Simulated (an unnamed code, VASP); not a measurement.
## MgW: VASP beside the unnamed code

The input INCAR:

```
SYSTEM = MgW
PREC = Accurate
ENCUT = 600
EDIFF = 1E-6
ISMEAR = 0
SIGMA = 0.1
LREAL = .False.
LASPH = .True.
NELM = 100
ALGO = Fast
ISIF = 3
LWAVE = .False.
LCHARG = .False.
GGA = PE
IBRION = 2
NSW = 100
EDIFFG = -0.01
```

Contents of KPOINTS:

```
regular mesh
0
Gamma
  16 16 10
  0 0 0
```

The input POSCAR:

```
MgW
1.0
    2.7103469281      0.0000000000      0.0000000000
    0.0000000000      2.7103469281      0.0000000000
    0.0000000000      0.0000000000      4.6449234225
Mg W
1 1
Direct
    0.0000000000      0.0000000000      0.0000000000
    0.5000000000      0.5000000000      0.5000000000
```

Input for the unnamed code:

```yaml
crystal:
  lattice:
    - [2.7103469281, 0.0, 0.0]
    - [0.0, 2.7103469281, 0.0]
    - [0.0, 0.0, 4.6449234225]
  atoms:
    - { symbol: Mg, position: [0.0, 0.0, 0.0] }
    - { symbol: W, position: [0.5, 0.5, 0.5] }
basis:
  ecutwfc: 420
kpoints:
  mp_grid: { grid: [16, 16, 10] }
hamiltonian:
  xc: pbe
scf:
  occupations: { method: gaussian, width: 0.1 }
output:
  forces: true
  stress: true
  eigenvalues: true
relax:
  adjacent_minimum: "off"
  f_tol: 0.01
  max_steps: 80
  cell: { stress_tol: 0.05 }
```

Change from the starting cell: species swapped into the TlSn type (P4/mmm, No. 123).

Alike in both runs: task relaxation of cell and atoms; functional PBE; k mesh 16 × 16 × 10; occupations gaussian, width 0.1 eV; no spin polarisation.

```csv
,VASP,unnamed code
version,VASP 6.6.1,unnamed code
potentials or method,"VASP PAW PBE potentials, release 64 (Mg, W_sv)","scalar-relativistic, plane waves, PAW"
plane-wave cutoff (eV),600,420
valence electrons in the cell,16,24
```

|  | VASP | unnamed code | unnamed code less VASP |
| --- | --- | --- | --- |
| gap on the k mesh at the Fermi level, each at its own relaxed structure (eV) | none | none | - |
| relaxed volume (Å³/atom) | 17.13 | 17.13 | -0.003 |
| relaxed length of the cell vector where the two differ most in proportion (Å) | 4.634 | 4.639 | +0.0050 |

A gap of «none» marks a metal or a gap that the smearing closes. VASP's potentials hold 16 valence electrons a cell and the unnamed code's 24, so a difference there can come from the potentials and not from the codes.

Spin-orbit coupling is off throughout.

Time and hardware:

- unnamed code: 25 s of wall time on 1 thread of an Intel Xeon Platinum 8488C (Sapphire Rapids), started by `dft run input.yaml --threads 1 --pin off --max-ram 2560MiB --backend cpu --events-out ev --progress --plain --runs-dir out`.

Each time is that of a single run on a shared host, so it is rough. The unnamed code's time covers its whole relaxation, of 5 steps. The unnamed code was a development build.
